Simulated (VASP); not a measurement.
# BeB15N15 (a cell with a defect) in VASP: further runs

Runs on BeB15N15 (a cell with a defect). Level: PBE. Tasks: relaxation of the atoms.

Program: VASP 6.6.1. These are calculated values, not measurements. Logs are shortened: lines on timing, memory, paths and dates and some standing lists are left out, and cuts for length are marked.

### 1 The cell of the first run

The cell holds a defect, 31 atoms: a = 6.277 Å, b = 6.277 Å, c = 6.277 Å, α = 109.47°, β = 109.47°, γ = 109.47°.

### 2 Relaxation of the atoms, PBE, collinear spin

Input file INCAR:

```
SYSTEM = BeB15N15
ALGO     = Normal         ! electronic algorithm
EDIFF    = 1E-6           ! SCF threshold, eV
EDIFFG   = -0.03          ! ionic threshold
ENCUT    = 520            ! plane-wave cutoff, eV
GGA      = PE             ! functional
IBRION   = 2              ! ionic algorithm
ISIF     = 2              ! what is computed and relaxed
ISMEAR   = 0              ! smearing method
ISPIN    = 2              ! spin polarisation
LASPH    = .TRUE.         ! aspherical terms in the spheres
LCHARG   = .FALSE.        ! write CHGCAR
LORBIT   = 11             ! projections on sites
LREAL    = Auto         
LWAVE    = .FALSE.        ! write WAVECAR
MAGMOM   = 0.2 0.01 0 0.04 0.01 0 0 0 0 0 0 0.04 0 0 0.01 0 0.01 0.01 0.02 0.01 0.01 0 0 0.01 0 0 0 0.02 0 0 0 ! initial moments
NELECT   = 123.0        
NELM     = 150            ! most SCF steps
NSW      = 100            ! ionic steps
NUPDOWN  = 1.0            ! fixed moment
PREC     = Accurate       ! precision mode
SIGMA    = 0.01           ! smearing width, eV
```

Input file KPOINTS:

```
Automatic mesh
0
Gamma
  1 1 1
  0.25 0.25 0.25
```

Input file POSCAR:

```
BeB15N15
1.0
   -3.6241103800      3.6241103800     -3.6241103800
    3.6241103800      3.6241103800      3.6241103800
    3.6241103800     -3.6241103800     -3.6241103800
B Be N
15 1 15
Direct
    0.0000000000      0.0000000000      0.0000000000
    0.0000000000      0.2500000000      0.7500000000
    0.0000000000      0.5000000000      0.5000000000
    0.0000000000      0.7500000000      0.2500000000
    0.2500000000      0.0000000000      0.7500000000
    0.2500000000      0.5000000000      0.2500000000
    0.2500000000      0.7500000000      0.0000000000
    0.5000000000      0.0000000000      0.5000000000
    0.5000000000      0.2500000000      0.2500000000
    0.5000000000      0.5000000000      0.0000000000
    0.5000000000      0.7500000000      0.7500000000
    0.7500000000      0.0000000000      0.2500000000
    0.7500000000      0.2500000000      0.0000000000
    0.7500000000      0.5000000000      0.7500000000
    0.7500000000      0.7500000000      0.5000000000
    0.2500000000      0.2500000000      0.5000000000
    0.0000000000      0.2500000000      0.0000000000
    0.0000000000      0.5000000000      0.7500000000
    0.0000000000      0.7500000000      0.5000000000
    0.2500000000      0.0000000000      0.0000000000
    0.2500000000      0.2500000000      0.7500000000
    0.2500000000      0.5000000000      0.5000000000
    0.2500000000      0.7500000000      0.2500000000
    0.5000000000      0.0000000000      0.7500000000
    0.5000000000      0.2500000000      0.5000000000
    0.5000000000      0.5000000000      0.2500000000
    0.5000000000      0.7500000000      0.0000000000
    0.7500000000      0.0000000000      0.5000000000
    0.7500000000      0.2500000000      0.2500000000
    0.7500000000      0.5000000000      0.0000000000
    0.7500000000      0.7500000000      0.7500000000
```

Potentials or basis: VASP PAW PBE potentials, release 64 (B, Be, N).

Started as:

```
$ cat potpaw_PBE.64/B/POTCAR potpaw_PBE.64/Be/POTCAR potpaw_PBE.64/N/POTCAR > POTCAR
$ mpirun -np 1 vasp_std > vasp.out
```

OUTCAR:

```text
SYSTEM = BeB15N15
   EDIFF = 1E-6
   EDIFFG = -0.03
   ENCUT = 520
   GGA = PE
   IBRION = 2
   ISIF = 2
   ISMEAR = 0
   ISPIN = 2
   LASPH = .TRUE.
   LORBIT = 11
   LREAL = Auto
   NELECT = 123.0
   NELM = 150
   NSW = 100
   NUPDOWN = 1.0
   PREC = Accurate

 ion  position               nearest neighbor table
   1  0.000  0.000  0.000-  17 1.57  20 1.57  31 1.57
   2  0.000  0.250  0.750-  17 1.57  18 1.57  21 1.57  28 1.57
   3  0.000  0.500  0.500-  18 1.57  19 1.57  22 1.57  29 1.57
   4  0.000  0.750  0.250-  19 1.57  23 1.57  30 1.57
   5  0.250  0.000  0.750-  19 1.57  20 1.57  21 1.57  24 1.57
   6  0.250  0.500  0.250-  17 1.57  22 1.57  23 1.57  26 1.57
   7  0.250  0.750  0.000-  18 1.57  20 1.57  23 1.57  27 1.57
   8  0.500  0.000  0.500-  23 1.57  24 1.57  25 1.57  28 1.57
   9  0.500  0.250  0.250-  20 1.57  25 1.57  26 1.57  29 1.57
  10  0.500  0.500  0.000-  21 1.57  26 1.57  27 1.57  30 1.57
  11  0.500  0.750  0.750-  22 1.57  24 1.57  27 1.57  31 1.57
  12  0.750  0.000  0.250-  27 1.57  28 1.57  29 1.57
  13  0.750  0.250  0.000-  17 1.57  24 1.57  29 1.57  30 1.57
  14  0.750  0.500  0.750-  18 1.57  25 1.57  30 1.57  31 1.57
  15  0.750  0.750  0.500-  19 1.57  26 1.57  28 1.57  31 1.57
  16  0.250  0.250  0.500-  21 1.57  22 1.57  25 1.57
  17  0.000  0.250  0.000-   1 1.57   2 1.57   6 1.57  13 1.57
  18  0.000  0.500  0.750-   2 1.57   3 1.57   7 1.57  14 1.57
  19  0.000  0.750  0.500-   3 1.57   4 1.57   5 1.57  15 1.57
  20  0.250  0.000  0.000-   1 1.57   5 1.57   7 1.57   9 1.57
  21  0.250  0.250  0.750-   2 1.57   5 1.57  10 1.57  16 1.57
  22  0.250  0.500  0.500-   3 1.57   6 1.57  11 1.57  16 1.57
  23  0.250  0.750  0.250-   4 1.57   6 1.57   7 1.57   8 1.57
  24  0.500  0.000  0.750-   5 1.57   8 1.57  11 1.57  13 1.57
  25  0.500  0.250  0.500-   8 1.57   9 1.57  14 1.57  16 1.57
  26  0.500  0.500  0.250-   6 1.57   9 1.57  10 1.57  15 1.57
  27  0.500  0.750  0.000-   7 1.57  10 1.57  11 1.57  12 1.57
  28  0.750  0.000  0.500-   2 1.57   8 1.57  12 1.57  15 1.57
  29  0.750  0.250  0.250-   3 1.57   9 1.57  12 1.57  13 1.57
  30  0.750  0.500  0.000-   4 1.57  10 1.57  13 1.57  14 1.57
  31  0.750  0.750  0.750-   1 1.57  11 1.57  14 1.57  15 1.57

  LATTYP: Found a body centered cubic cell.
 ALAT       =     7.2482207600

  Lattice vectors:

 A1 = (  -3.6241103800,   3.6241103800,  -3.6241103800)
 A2 = (   3.6241103800,   3.6241103800,   3.6241103800)
 A3 = (   3.6241103800,  -3.6241103800,  -3.6241103800)

Analysis of symmetry for initial positions (statically):
=====================================================================
 Subroutine PRICEL returns:
 Original cell was already a primitive cell.

 Routine SETGRP: Setting up the symmetry group for a
 body centered cubic supercell.

 Subroutine GETGRP returns: Found  6 space group operations
 (whereof  2 operations were pure point group operations)
 out of a pool of 48 trial point group operations.

The static configuration has the point symmetry C_1h.
 The point group associated with its full space group is C_3v.

Analysis of symmetry for dynamics (positions and initial velocities):
=====================================================================
 Subroutine PRICEL returns:
 Original cell was already a primitive cell.

 Routine SETGRP: Setting up the symmetry group for a
 body centered cubic supercell.

 Subroutine GETGRP returns: Found  6 space group operations
 (whereof  2 operations were pure point group operations)
 out of a pool of 48 trial point group operations.

The dynamic configuration has the point symmetry C_1h.
 The point group associated with its full space group is C_3v.

Analysis of structural, dynamic, and magnetic symmetry:
=====================================================================
 Subroutine PRICEL returns:
 Original cell was already a primitive cell.

 Routine SETGRP: Setting up the symmetry group for a
 body centered cubic supercell.

 Subroutine GETGRP returns: Found  2 space group operations
[... 48 lines left out ...]
  --------------------------------------------------------------------------------------
  -------------------------------------------------------------------------------------
  Total       12.8684988     17.1737811     12.8684988     -5.0388196      5.0388207     -0.8591627
  in kB      108.2864780    144.5147795    108.2864780    -42.4009075     42.4009170     -7.2297247
  external PRESSURE =     120.3625785 kB  Pullay stress =       0.0000000 kB
[... 176 lines left out ...]
  FREE ENERGIE OF THE ION-ELECTRON SYSTEM (eV)
  ---------------------------------------------------
  free  energy   TOTEN  =      -251.1561831936 eV

  energy  without entropy=     -251.1561831936  energy(sigma->0) =     -251.15618319

[... ionic steps 4 to 11 ...]

--------------------------------------- Ionic step       12  -------------------------------------------

 number of electron     123.0000012 magnetization       1.0000000

------------------------ aborting loop because EDIFF is reached ----------------------------------------
[... 125 lines left out ...]
--------------------------------------- Ionic step       14  -------------------------------------------

 number of electron     123.0000012 magnetization       1.0000000

 Free energy of the ion-electron system (eV)
  ---------------------------------------------------
  ext. energy  EPLUGINS =         0.00000000
  ---------------------------------------------------
  free energy    TOTEN  =      -251.33461315 eV

  energy without entropy =     -251.33461315  energy(sigma->0) =     -251.33461315

 E-fermi :   6.6338     XC(G=0): -12.6216

 val. band max:       10.7284273320   @ k =   0.2500   0.2500   0.2500
 cond. band min:      11.7074366857   @ k =   0.2500   0.2500   0.2500
 fundamental gap:      0.9790093537
 Fermi energy:        10.7835635693

 spin component 1

 k-point     1 :       0.2500    0.2500    0.2500
  band No.  band energies     occupation
      1     -11.8300      1.00000
      2     -11.8032      1.00000
      3     -11.6775      1.00000
      4     -11.0048      1.00000
      5      -8.7896      1.00000
      6      -8.7351      1.00000
[... 65 lines left out ...]
     72      14.9239      0.00000
     73      14.9681      0.00000
 Fermi energy:         6.6338308356

 spin component 2

 k-point     1 :       0.2500    0.2500    0.2500
  band No.  band energies     occupation
      1     -11.7955      1.00000
      2     -11.7862      1.00000
      3     -11.6582      1.00000
      4     -10.9715      1.00000
      5      -8.7552      1.00000
      6      -8.7121      1.00000
[... 65 lines left out ...]
     72      15.0143      0.00000
     73      15.0824      0.00000
 [bands above 73 left out]

------------------------ aborting loop because EDIFF is reached ----------------------------------------

  FORCE on cell =-STRESS in cart. coord.  units (eV):
  Direction    XX          YY          ZZ          XY          YZ          ZX
  --------------------------------------------------------------------------------------
  -------------------------------------------------------------------------------------
  Total       10.6710971     19.4544672     10.6710971     -5.8818089      5.8818087     -1.1370735
  in kB       89.7956735    163.7064094     89.7956735    -49.4945352     49.4945337     -9.5683023
  external PRESSURE =     114.4325855 kB  Pullay stress =       0.0000000 kB
[... 46 lines left out ...]
  FREE ENERGIE OF THE ION-ELECTRON SYSTEM (eV)
  ---------------------------------------------------
  free  energy   TOTEN  =      -251.3346131513 eV

  energy  without entropy=     -251.3346131513  energy(sigma->0) =     -251.33461315

 reached required accuracy - stopping structural energy minimisation

 total charge

# of ion       s       p       d       tot
------------------------------------------
    1        0.664   1.326   0.000   1.990
    2        0.681   1.389   0.000   2.069
    3        0.681   1.387   0.000   2.068
    4        0.659   1.247   0.000   1.906
    5        0.681   1.389   0.000   2.069
    6        0.675   1.354   0.000   2.029
[... 23 lines left out ...]
   30        1.211   2.756   0.000   3.967
   31        1.210   2.756   0.000   3.966
--------------------------------------------------
tot         28.757  62.656   0.000  91.413

 magnetization (x)

# of ion       s       p       d       tot
------------------------------------------
    1        0.055   0.262   0.000   0.318
    2        0.002   0.009   0.000   0.011
    3        0.001   0.004   0.000   0.005
    4        0.013   0.052   0.000   0.065
    5        0.002   0.009   0.000   0.011
    6        0.001   0.002   0.000   0.003
[... 23 lines left out ...]
   30        0.000   0.000   0.000   0.000
   31       -0.001  -0.001   0.000  -0.001
--------------------------------------------------
tot          0.104   0.503   0.000   0.607
```

Wall time 9.2 min (1 thread of Intel Xeon 6975P-C (Granite Rapids), shared host); peak memory 0.41 GiB.

Results:

```
Free energy                                           : -251.3346 eV
Energy gained by relaxing                             : 23.0 meV/atom
Ionic steps                                           : 14
Largest force after relaxing                          : 0.023 eV/Å
Net moment                                            : 1.00 μB per cell
Site moments                                          : B +0.32, +0.01, +0.07, +0.00 (each value once); Be +0.00; N +0.01, +0.00, -0.00 (each value once) μB
Valence electrons inside the program's atomic spheres : B 1.99, 2.07, 1.91, 2.03, 2.05 (each value once); Be 1.30; N 4.00, 3.98, 3.99, 4.01, 3.95, 3.96, 3.97 (each value once)
```

Forces in eV/Å, atoms in the order of the input:
```
B    0.011  0.011 -0.011
B    0.006 -0.002 -0.004
B   -0.004  0.002 -0.009
B   -0.008 -0.017 -0.014
B    0.004 -0.002 -0.006
B    0.006  0.005  0.000
B   -0.015 -0.005  0.005
B    0.009  0.002  0.004
B    0.000  0.005 -0.006
B    0.002  0.008 -0.002
B   -0.007 -0.001  0.001
B    0.014 -0.017  0.008
B   -0.005 -0.005  0.015
B   -0.001 -0.001  0.007
B    0.003 -0.018 -0.003
Be  -0.006  0.008  0.006
N    0.011  0.007  0.002
N   -0.016  0.003 -0.013
N   -0.009  0.001  0.000
N   -0.002  0.007 -0.011
N    0.000  0.017  0.000
N   -0.002  0.000 -0.005
N   -0.008  0.002  0.002
N    0.013  0.003  0.016
N    0.005  0.000  0.002
N    0.002 -0.005 -0.002
N    0.009 -0.003  0.008
N    0.000  0.001  0.009
N   -0.002  0.002  0.008
N   -0.008 -0.003 -0.009
N   -0.002 -0.011  0.002
```

The path:
```tsv
step	energy change (eV)	largest force (eV/Å)	pressure (GPa)
1	0.0000	2.9962	12.04
2	-0.0552	3.0850	13.74
3	-0.5346	0.8822	12.24
4	-0.6439	0.4571	12.18
5	-0.6454	0.4302	12.18
6	-0.6918	0.3182	11.95
7	-0.6919	0.3100	11.96
8	-0.7079	0.1782	11.65
9	-0.7081	0.1847	11.61
10	-0.7115	0.0819	11.47
11	-0.7116	0.0932	11.49
12	-0.7125	0.0431	11.45
13	-0.7125	0.0435	11.45
14	-0.7130	0.0232	11.44
```

Final structure:
```
CELL_PARAMETERS angstrom
-3.62411 3.62411 -3.62411
3.62411 3.62411 3.62411
3.62411 -3.62411 -3.62411
ATOMIC_POSITIONS crystal
B 0.00982 0.00982 0.99490
B 0.00250 0.25051 0.75099
B 0.00343 0.50068 0.50039
B 0.98750 0.75126 0.25434
B 0.25051 0.00250 0.75099
B 0.24783 0.50359 0.25216
B 0.24980 0.75287 0.00157
B 0.50068 0.00343 0.50039
B 0.50359 0.24783 0.25216
B 0.49475 0.49475 0.99626
B 0.49923 0.74925 0.74884
B 0.75126 0.98750 0.25434
B 0.75287 0.24980 0.00157
B 0.74925 0.49923 0.74884
B 0.75040 0.75040 0.50358
Be 0.22848 0.22848 0.47262
N 0.00072 0.25501 0.99876
N 0.00265 0.50228 0.75156
N 0.99754 0.74945 0.50278
N 0.25501 0.00072 0.99876
N 0.24597 0.24597 0.75572
N 0.24822 0.51041 0.49775
N 0.24613 0.75772 0.25039
N 0.50228 0.00265 0.75156
N 0.51041 0.24822 0.49775
N 0.50088 0.50088 0.25220
N 0.50102 0.74815 0.00097
N 0.74945 0.99754 0.50278
N 0.75772 0.24613 0.25039
N 0.74815 0.50102 0.00097
N 0.75196 0.75196 0.75372
```

Caveat: the k points lie up to 1.23 Å⁻¹ apart, too coarse for converged energies, forces and pressures; the cell carries a net charge on a neutralising background, which shifts energy and pressure; the cell is charged against a uniform background, so pressure and absolute levels hang on convention; the total moment is fixed, so each spin has its own Fermi level and the state may be an excited one.

### 3 Relaxation of the atoms, PBE, collinear spin

Input file INCAR:

```
PREC = Accurate
ENCUT = 520
EDIFF = 1E-6
ISMEAR = 0
SIGMA = 0.01
LREAL = Auto
LASPH = True
NELM = 150
ALGO = Normal
ISIF = 2
LWAVE = False
LCHARG = False
ISPIN = 2
MAGMOM = 0.05 0.01 0.01 0.05 0.01 0.01 0 0.01 0.01 0 0 0.05 0 0 0 0.02 0.01 0 0.01 0.01 0 0 0.01 0 0 0 0.01 0.01 0.01 0.01 0.01
LORBIT = 11
NUPDOWN = 1.0
GGA = PE
IBRION = 2
NSW = 100
EDIFFG = -0.03
NELECT = 121.0
```

KPOINTS is that of step 2.

POSCAR is that of step 2.

Potentials or basis: VASP PAW PBE potentials, release 64 (B, Be, N).

Started as:

```
$ cat potpaw_PBE.64/B/POTCAR potpaw_PBE.64/Be/POTCAR potpaw_PBE.64/N/POTCAR > POTCAR
$ mpirun -np 1 vasp_std > vasp.out
```

Wall time 16 min (1 thread of Intel Xeon 6975P-C (Granite Rapids), shared host); peak memory 0.42 GiB.

The run converged. Its results:

| Item | Value |
| --- | --- |
| Free energy | -269.8513 eV |
| Energy gained by relaxing | 59.7 meV/atom |
| Ionic steps | 16 |
| Largest force after relaxing | 0.027 eV/Å |
| Net moment | 1.00 μB per cell |
| Site moments | B +0.09, +0.01, +0.00 (each value once); Be +0.05; N +0.01, -0.00 (each value once) μB |
| Valence electrons inside the program's atomic spheres | B 2.02, 2.01, 2.00 (each value once); Be 1.47; N 3.97, 4.01, 3.96 (each value once) |

Forces on the atoms (eV/Å):
```
B    0.001  0.000 -0.001
B   -0.004  0.000 -0.001
B   -0.004  0.001  0.000
B    0.001  0.001  0.000
B    0.001  0.000  0.004
B    0.001 -0.004  0.000
B    0.001  0.000  0.000
B    0.000  0.001  0.004
B    0.000 -0.004 -0.001
B   -0.004 -0.008  0.004
B   -0.004 -0.004  0.008
B    0.000  0.001 -0.001
B    0.000  0.000 -0.001
B   -0.008 -0.004  0.004
B    0.000  0.001  0.000
Be   0.010  0.010 -0.010
N    0.018 -0.016 -0.009
N   -0.027  0.002 -0.002
N    0.018  0.009  0.016
N    0.009 -0.016 -0.018
N    0.007  0.002 -0.007
N    0.007  0.007 -0.002
N    0.009  0.018  0.016
N    0.002  0.002  0.027
N    0.002  0.007 -0.007
N    0.002 -0.027 -0.002
N   -0.012  0.005 -0.005
N   -0.016  0.009 -0.018
N   -0.016  0.018 -0.009
N    0.005  0.005  0.012
N    0.005 -0.012 -0.005
```

The path:
```csv
step,energy change (eV),largest force (eV/Å),pressure (GPa)
1,0.0000,2.9406,-9.23
2,-0.5074,2.6662,-5.77
3,-0.6716,3.1156,-7.48
4,-1.1213,2.1804,-4.09
5,-1.1594,1.8770,-4.78
6,-1.6211,1.1361,-4.30
7,-1.6796,0.8950,-3.94
8,-1.8173,0.5156,-3.38
9,-1.8179,0.4905,-3.33
10,-1.8406,0.3727,-3.16
11,-1.8422,0.3328,-3.10
12,-1.8478,0.2084,-3.02
13,-1.8484,0.1527,-2.99
14,-1.8505,0.0943,-2.96
15,-1.8509,0.0647,-2.94
16,-1.8520,0.0274,-2.91
```

Final structure:
```cif
data_structure
_symmetry_space_group_name_H-M 'P 1'
_symmetry_Int_Tables_number 1
_cell_length_a 6.2771
_cell_length_b 6.2771
_cell_length_c 6.2771
_cell_angle_alpha 109.471
_cell_angle_beta 109.471
_cell_angle_gamma 109.471
_cell_volume 190.40
loop_
_atom_site_label
_atom_site_type_symbol
_atom_site_fract_x
_atom_site_fract_y
_atom_site_fract_z
_atom_site_occupancy
B1 B 0.99911 0.99911 0.96428 1
B2 B 0.00360 0.25155 0.74905 1
B3 B 0.00360 0.49905 0.50155 1
B4 B 0.99911 0.71428 0.24911 1
B5 B 0.25155 0.00360 0.74905 1
B6 B 0.25155 0.49905 0.25360 1
B7 B 0.24493 0.74855 0.99855 1
B8 B 0.49905 0.00360 0.50155 1
B9 B 0.49905 0.25155 0.25360 1
B10 B 0.49852 0.49852 0.00232 1
B11 B 0.49852 0.75232 0.74852 1
B12 B 0.71428 0.99911 0.24911 1
B13 B 0.74855 0.24493 0.99855 1
B14 B 0.75232 0.49852 0.74852 1
B15 B 0.74855 0.74855 0.49493 1
Be1 Be 0.27046 0.27046 0.52046 1
N1 N 0.99879 0.24778 0.00223 1
N2 N 0.00287 0.50131 0.75131 1
N3 N 0.99879 0.75223 0.49778 1
N4 N 0.24778 0.99879 0.00223 1
N5 N 0.24899 0.24899 0.76166 1
N6 N 0.24899 0.51166 0.49899 1
N7 N 0.24778 0.75223 0.24879 1
N8 N 0.50131 0.00287 0.75131 1
N9 N 0.51166 0.24899 0.49899 1
N10 N 0.50131 0.50131 0.25287 1
N11 N 0.50172 0.75139 0.00139 1
N12 N 0.75223 0.99879 0.49778 1
N13 N 0.75223 0.24778 0.24879 1
N14 N 0.75139 0.50172 0.00139 1
N15 N 0.75139 0.75139 0.75172 1
```

Caveat: the k points lie up to 1.23 Å⁻¹ apart, too coarse for converged energies, forces and pressures; the cell carries a net charge on a neutralising background, which shifts energy and pressure; the cell is charged against a uniform background, so pressure and absolute levels hang on convention; the total moment is fixed, so each spin has its own Fermi level and the state may be an excited one.

[end of part 1 of 2]
